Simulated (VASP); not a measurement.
# Tl (P6_3/mmc) in VASP: single point with PBE

Aim: the single point of Tl with PBE.

Everything below comes from runs of VASP 6.6.1. Logs are shortened: lines on timing, memory, paths and dates and some standing lists are left out, and cuts for length are marked.

### Step 1. The cell of the first run

It takes space group P6_3/mmc (No. 194, hexagonal). The conventional cell has a = 3.460 Å, b = 3.460 Å, c = 5.533 Å, α = 90.00°, β = 90.00°, γ = 120.00°. Within 4.5 Å of Tl (site symmetry -6m2) lie 12 Tl at 3.41 to 3.46 Å.

### Step 2. Single point, PBE, non-collinear spin, zero start, spin-orbit coupling

Contents of INCAR:

```
SYSTEM = Tl
PREC = Accurate
ENCUT = 500
EDIFF = 1E-6
ISMEAR = 0
SIGMA = 0.05
LREAL = .FALSE.
LASPH = .TRUE.
NELM = 200
ALGO = Normal
ISIF = 2
LWAVE = .FALSE.
LCHARG = .TRUE.
MAGMOM = 0 0 0 0 0 0
LORBIT = 11
LSORBIT = .TRUE.
GGA_COMPAT = .FALSE.
LORBMOM = .TRUE.
GGA = PE
LVHAR = .TRUE.
NBANDS = 38
```

Contents of KPOINTS:

```
Automatic mesh
0
G
  8 8 6
  0 0 0
```

Contents of POSCAR:

```
Tl
1.0
    3.4600006282      0.0000000000      0.0000000000
   -1.7300003141      2.9964484412      0.0000000000
    0.0000000000      0.0000000000      5.5325410045
Tl
2
Direct
    0.3333333333      0.6666666667      0.7500000000
    0.6666666667      0.3333333333      0.2500000000
```

Potentials or basis: VASP PAW PBE potentials, release 64 (Tl_d).

Launch:

```bash
cat potpaw_PBE.64/Tl_d/POTCAR > POTCAR
mpirun -np 1 vasp_ncl > vasp.out
```

OUTCAR:

```text
SYSTEM = Tl
   PREC = Accurate
   ENCUT = 500
   EDIFF = 1E-6
   ISMEAR = 0
   LREAL = .FALSE.
   LASPH = .TRUE.
   NELM = 200
   ISIF = 2
   LORBIT = 11
   LSORBIT = .TRUE.
   GGA = PE

 ion  position               nearest neighbor table
   1  0.333  0.667  0.750-   2 3.41   2 3.41   2 3.41   2 3.41   2 3.41   2 3.41
   2  0.667  0.333  0.250-   1 3.41   1 3.41   1 3.41   1 3.41   1 3.41   1 3.41

  LATTYP: Found a hexagonal cell.
 ALAT       =     3.4600006282
 C/A-ratio  =     1.5990000000

  Lattice vectors:

 A1 = (   3.4600006282,   0.0000000000,   0.0000000000)
 A2 = (  -1.7300003141,   2.9964484412,   0.0000000000)
 A3 = (   0.0000000000,   0.0000000000,   5.5325410045)

Analysis of symmetry for initial positions (statically):
=====================================================================
 Subroutine PRICEL returns:
 Original cell was already a primitive cell.

 Routine SETGRP: Setting up the symmetry group for a
 hexagonal supercell.

 Subroutine GETGRP returns: Found 24 space group operations
 (whereof 12 operations were pure point group operations)
 out of a pool of 24 trial point group operations.

The static configuration has the point symmetry D_3d.
 The point group associated with its full space group is D_6h.

Analysis of symmetry for dynamics (positions and initial velocities):
=====================================================================
 Subroutine PRICEL returns:
 Original cell was already a primitive cell.

 Routine SETGRP: Setting up the symmetry group for a
 hexagonal supercell.

 Subroutine GETGRP returns: Found 24 space group operations
 (whereof 12 operations were pure point group operations)
 out of a pool of 24 trial point group operations.

The dynamic configuration has the point symmetry D_3d.
 The point group associated with its full space group is D_6h.

Analysis of structural, dynamic, and magnetic symmetry:
=====================================================================
 Subroutine PRICEL returns:
 Original cell was already a primitive cell.

 Routine SETGRP: Setting up the symmetry group for a
 hexagonal supercell.

 Subroutine GETGRP returns: Found 24 space group operations
 (whereof 12 operations were pure point group operations)
 out of a pool of 24 trial point group operations.

[... 1169 lines left out ...]
     -0.00000      1.99763      4.14941        -0.000000     -0.000000      0.000000
      1.73000      0.99882      1.38314         0.000000      0.000000      0.000000
 -----------------------------------------------------------------------------------
    total drift:                                0.000000     -0.000000      0.000000

  FREE ENERGIE OF THE ION-ELECTRON SYSTEM (eV)
  ---------------------------------------------------
  free  energy   TOTEN  =        -5.0066214548 eV

  energy  without entropy=       -5.0052594632  energy(sigma->0) =       -5.00594046

 orbital moment (x)

 # of ion     p       d       tot
 ----------------------------------------
  1         0.000   0.000   0.000
  2         0.000  -0.000  -0.000
 ----------------------------------------
            0.000  -0.000  -0.000

 orbital moment (y)

 # of ion     p       d       tot
 ----------------------------------------
  1        -0.000   0.000   0.000
  2         0.000  -0.000  -0.000
 ----------------------------------------
           -0.000  -0.000  -0.000

 orbital moment (z)

 # of ion     p       d       tot
 ----------------------------------------
  1        -0.000   0.000  -0.000
  2         0.000   0.000   0.000
 ----------------------------------------
           -0.000   0.000  -0.000

 Spin-Orbit-Coupling matrix elements

 Ion:    1  E_soc:     -0.6253264
 l=   1
     0.0000000    -0.0557034    -0.0543733
    -0.0557034     0.0000000    -0.0557034
    -0.0543733    -0.0557034     0.0000000
 l=   2
     0.0000000    -0.0097789     0.0000000    -0.0097789    -0.0392105
    -0.0097789     0.0000000    -0.0293359    -0.0098852    -0.0097789
     0.0000000    -0.0293359     0.0000000    -0.0293359     0.0000000
    -0.0097789    -0.0098852    -0.0293359     0.0000000    -0.0097789
    -0.0392105    -0.0097789     0.0000000    -0.0097789     0.0000000
 l=   3
     0.0000000     0.0000000     0.0000000     0.0000000     0.0000000     0.0000000     0.0000000
     0.0000000     0.0000000     0.0000000     0.0000000     0.0000000     0.0000000     0.0000000
     0.0000000     0.0000000     0.0000000     0.0000000     0.0000000     0.0000000     0.0000000
     0.0000000     0.0000000     0.0000000     0.0000000     0.0000000     0.0000000     0.0000000
     0.0000000     0.0000000     0.0000000     0.0000000     0.0000000     0.0000000     0.0000000
     0.0000000     0.0000000     0.0000000     0.0000000     0.0000000     0.0000000     0.0000000
     0.0000000     0.0000000     0.0000000     0.0000000     0.0000000     0.0000000     0.0000000

 Ion:    2  E_soc:     -0.6253264
 l=   1
     0.0000000    -0.0557034    -0.0543733
    -0.0557034     0.0000000    -0.0557034
    -0.0543733    -0.0557034     0.0000000
 l=   2
     0.0000000    -0.0097789     0.0000000    -0.0097789    -0.0392105
    -0.0097789     0.0000000    -0.0293359    -0.0098852    -0.0097789
     0.0000000    -0.0293359     0.0000000    -0.0293359     0.0000000
    -0.0097789    -0.0098852    -0.0293359     0.0000000    -0.0097789
    -0.0392105    -0.0097789     0.0000000    -0.0097789     0.0000000
 l=   3
     0.0000000     0.0000000     0.0000000     0.0000000     0.0000000     0.0000000     0.0000000
     0.0000000     0.0000000     0.0000000     0.0000000     0.0000000     0.0000000     0.0000000
     0.0000000     0.0000000     0.0000000     0.0000000     0.0000000     0.0000000     0.0000000
     0.0000000     0.0000000     0.0000000     0.0000000     0.0000000     0.0000000     0.0000000
     0.0000000     0.0000000     0.0000000     0.0000000     0.0000000     0.0000000     0.0000000
     0.0000000     0.0000000     0.0000000     0.0000000     0.0000000     0.0000000     0.0000000
     0.0000000     0.0000000     0.0000000     0.0000000     0.0000000     0.0000000     0.0000000

 total charge

# of ion       s       p       d       tot
------------------------------------------
    1        1.182   0.401   9.638  11.222
    2        1.182   0.401   9.638  11.222
--------------------------------------------------
tot          2.364   0.803  19.276  22.443

 magnetization (x)

# of ion       s       p       d       tot
------------------------------------------
    1        0.000   0.000   0.000   0.000
    2        0.000   0.000   0.000   0.000
--------------------------------------------------
tot          0.000   0.000   0.000   0.000

 magnetization (y)

# of ion       s       p       d       tot
------------------------------------------
    1        0.000   0.000   0.000   0.000
    2        0.000   0.000   0.000   0.000
--------------------------------------------------
tot          0.000   0.000   0.000   0.000

 magnetization (z)

# of ion       s       p       d       tot
------------------------------------------
    1        0.000   0.000   0.000   0.000
    2        0.000   0.000   0.000   0.000
--------------------------------------------------
tot          0.000   0.000   0.000   0.000
```

stdout:

```text
POSCAR found type information on POSCAR Tl
 POSCAR found :  1 types and       2 ions
 scaLAPACK will be used
 LDA part: xc-table for (Slater+PW92), standard interpolation
 POSCAR, INCAR and KPOINTS ok, starting setup
 FFT: planning ... GRIDC
 FFT: planning ... GRID_SOFT
 FFT: planning ... GRID
 WAVECAR not read
 entering main loop
```

Run time: 2 min. Hardware: 1 thread of Intel Xeon Platinum 8259CL at 2.50GHz (Skylake/Cascade Lake), shared host; peak memory 0.35 GiB.

Results:

| Item | Value |
| --- | --- |
| Free energy | -5.0066 eV |
| Pressure | 2.6 GPa |
| Net moment | 0.00 μB per cell |
| Valence electrons inside the program's atomic spheres | Tl 11.22 |

Moments on the atoms (μB; x, y, z):
```
Tl  0.00 0.00 0.00
Tl  0.00 0.00 0.00
```
